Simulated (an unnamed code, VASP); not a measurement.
PIr in VASP and in the unnamed code

```
Ir P
1.0
     0.03939    2.62584    2.62584
     2.62584    0.03939    2.62584
     2.66523    2.66523    0.00000
Ir P
1 1
Direct
  0.00000 0.00000 0.00000
  0.25000 0.25000 0.25000
```

Change from the starting cell: strain e6 = +0.03, atoms carried along.

Alike in both runs: task single point; functional PBE; k mesh 12 × 12 × 12; occupations gaussian, width 0.05 eV; no spin polarisation.

|  | VASP | unnamed code |
| --- | --- | --- |
| version | VASP 6.6.1 | unnamed code |
| potentials or method | VASP PAW PBE potentials, release 64 (Ir, P), cutoff 520 eV | scalar-relativistic, plane waves, PAW |
| valence electrons in the cell | 14 | 22 |

```csv
,VASP,unnamed code,unnamed code less VASP
gap on the k mesh at the Fermi level (eV),none,none,-
pressure (GPa),0.6,0.1,-0.46
"traceless stress, the component that is largest in VASP (GPa)",-2.33,-2.24,+0.091
rms of the force components (eV/Å),0.263,0.251,-0.0120
```

Atom by atom the forces differ by 0.012 eV/Å (rms over components). A gap of «none» marks a metal or a gap that the smearing closes. VASP's potentials hold 14 valence electrons a cell and the unnamed code's 22, so a difference there can come from the potentials and not from the codes.

Spin-orbit coupling is off throughout.

Cost of the runs:

- unnamed code: 5.4 s of wall time on 2 threads of an Arm Neoverse V2, started by `dft run input.yaml --threads 2 --pin off --max-ram 2662MiB --backend cpu --events-out ev --progress --plain --runs-dir out`.

Each time is that of a single run on a shared host, so it is rough. A run may also have computed things that aren't shown. The unnamed code was a development build. These times show the scale of the cost.
